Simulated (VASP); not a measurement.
The system is CdGeAs2.

```
CELL_PARAMETERS angstrom
2.02516 1.16922 6.61413
-2.02516 1.16922 6.61413
0.00000 -2.33845 6.61413
ATOMIC_POSITIONS crystal
Cd 0.00000 0.00000 0.00000
Ge 0.50000 0.50000 0.50000
As 0.37500 0.37500 0.37500
As 0.87500 0.87500 0.87500
```

* Program: VASP 6.6.1
* Task: relaxation of cell and atoms
* Functional: PBE
* Potentials or basis: VASP PAW PBE potentials, release 64 (Cd, Ge_d, As)
* Cutoff: 600 eV
* k mesh: 6 × 6 × 6
* Occupations: fermi-dirac, width 0.02 eV
* Spin: no spin polarisation

At the start: pressure 9.5 GPa; volume 23.49 Å³/atom.

Question: Where does the relaxation end?

Answer: Over 24 steps the energy falls by 125.5 meV/atom and the volume is 27.06 Å³/atom (+15.2 %); space group R3m (No. 160, to 0.1 Å) before and after.

Step by step:
| step | energy change (eV) | largest force (eV/Å) | pressure (GPa) | volume (Å³) |
| --- | --- | --- | --- | --- |
| 1 | 0.0000 | 1.4114 | 9.47 | 93.97 |
| 2 | -0.4229 | 0.4259 | -2.46 | 114.15 |
| 3 | -0.4581 | 0.6153 | -0.55 | 108.96 |
| 4 | -0.4881 | 0.3161 | -0.21 | 108.21 |
| 5 | -0.4973 | 0.1886 | 0.28 | 107.50 |
| 6 | -0.4974 | 0.1681 | 0.25 | 107.55 |
| 7 | -0.5005 | 0.0645 | 0.01 | 108.14 |
| 8 | -0.5005 | 0.0610 | 0.01 | 108.11 |
| 9 | -0.5011 | 0.0382 | -0.06 | 108.23 |
| 10 | -0.5013 | 0.0442 | -0.08 | 108.32 |
| 11 | -0.5013 | 0.0469 | -0.08 | 108.36 |
| 12 | -0.5016 | 0.0278 | 0.03 | 108.14 |
| 13 | -0.5017 | 0.0224 | 0.11 | 108.04 |
| 14 | -0.5018 | 0.0156 | 0.01 | 108.22 |
| 15 | -0.5018 | 0.0169 | -0.01 | 108.23 |
| 16 | -0.5018 | 0.0090 | 0.01 | 108.23 |
| 17 | -0.5018 | 0.0069 | 0.01 | 108.23 |
| 18 | -0.5018 | 0.0067 | 0.00 | 108.23 |
| 19 | -0.5018 | 0.0067 | 0.00 | 108.23 |
| 20 | -0.5018 | 0.0068 | 0.00 | 108.23 |
| 21 | -0.5018 | 0.0069 | 0.00 | 108.23 |
| 22 | -0.5018 | 0.0068 | 0.00 | 108.23 |
| 23 | -0.5018 | 0.0054 | 0.00 | 108.23 |
| 24 | -0.5018 | 0.0049 | 0.00 | 108.23 |

Final structure:
```
Cd Ge As
1.0
     2.12234    1.22534    6.93650
    -2.12234    1.22534    6.93650
     0.00000   -2.45067    6.93650
Cd Ge As
1 1 2
Direct
  0.00454 0.00454 0.00454
  0.49406 0.49406 0.49406
  0.37786 0.37786 0.37786
  0.87354 0.87354 0.87354
```

Caveat: the volume moved by over 15 % at a fixed basis, so the end points are rough.

Time and hardware: the PBE cell relaxation behind this (4 atoms in its input) took 18 min of wall time on one MPI rank of Intel Xeon 6975P-C (Granite Rapids). Command: `mpirun -np 1 vasp_std > vasp.out`. The host was shared, so the time is rough.
